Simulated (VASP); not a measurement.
Al2Ga3Sb3, 8 atoms in the cell. The structure is tetragonal, space group P-4m2 (No. 115). Conventional cell: a = 4.367 Å, b = 4.367 Å, c = 12.220 Å, α = 90.00°, β = 90.00°, γ = 90.00°. Within 3.5 Å of Al (site symmetry 2mm) lie 4 Sb at 2.69 Å. Ga (site symmetry 2mm) has 2 Ga at 2.58 Å and 2 Sb at 2.70 Å within 3.4 Å. Ga (site symmetry -4m2) has 4 Ga at 2.58 Å within 3.4 Å. Sb (site symmetry 2mm) has 2 Al at 2.69 Å and 2 Ga at 2.70 Å within 3.6 Å. Sb (site symmetry -4m2) has 4 Al at 2.69 Å within 3.5 Å. 

- Program: VASP 6.6.1
- Task: single point
- Functional: PBE
- Potentials or basis: VASP PAW PBE potentials, release 64 (Al, Ga_d, Sb)
- Cutoff: 500 eV
- k mesh: 4 × 4 × 2
- Occupations: gaussian, width 0.1 eV
- Spin: no spin polarisation
- Dipole correction: no
- Further INCAR settings: ALGO = Normal; EDIFF = 1e-06; NBANDS = 40

Potentials or basis: VASP PAW PBE potentials, release 64 (Al, Ga_d, Sb).

The run is started by

```sh
$ cat potpaw_PBE.64/Al/POTCAR potpaw_PBE.64/Ga_d/POTCAR potpaw_PBE.64/Sb/POTCAR > POTCAR
$ mpirun -np 1 vasp_std > vasp.out
```

Hardware: 1 thread of Intel Xeon 8481C (shared host).

**Question.** How long does it take, and how much memory?

**Answer.** It took 87 s on 1 thread of Intel Xeon 8481C, on a shared host, peak memory 0.34 GiB. Counts: scf iterations 14, k points 12.
